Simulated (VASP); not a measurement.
# AcSb: single point with r2SCAN

AcSb:

```
Ac Sb
1.0
     4.56673    0.00000    0.00000
    -2.28337    3.95491    0.00000
     0.00000    0.00000    4.23185
Ac Sb
1 1
Direct
  0.00000 0.00000 0.00000
  0.66667 0.33333 0.50000
```

- Program: VASP 6.6.1
- Task: single point
- Functional: r2SCAN
- Potentials or basis: VASP PAW PBE potentials, release 64 (Ac, Sb)
- Cutoff: 520 eV
- k mesh: 8 × 8 × 8
- Occupations: gaussian, width 0.05 eV
- Spin: no spin polarisation

```json
{
 "Pressure": "2.1 GPa",
 "Band gap on the k mesh": "0.05 eV"
}
```

Stress tensor (GPa, compression positive):
```
2.13 0.00 0.00
0.00 2.13 0.00
0.00 0.00 2.00
```

Levels at points of the mesh, in eV from the valence-band top:
```
           k point  band 6  band 7  band 8  band 9  band 10  band 11
(0.00, 0.00, 0.00)   -1.12   -1.12   -0.11    0.23     1.96     3.74
(0.50, 0.00, 0.00)   -3.32   -0.95   -0.47    0.10     3.48     3.66
(0.00, 0.00, 0.50)   -4.03   -0.76   -0.76    1.72     1.72     2.90
(0.50, 0.00, 0.50)   -2.68   -1.95   -1.75    1.38     3.56     4.45
```

It took 85 s on 1 thread of Intel(R) Xeon(R) 6975P-C (Granite Rapids), on a shared host, peak memory 0.26 GiB.

Caveat: the PAW data sets were made with another functional, which shifts forces and pressure a little; spin-orbit coupling is left out, which moves the levels of the heavy elements. A k mesh can miss the band edges.
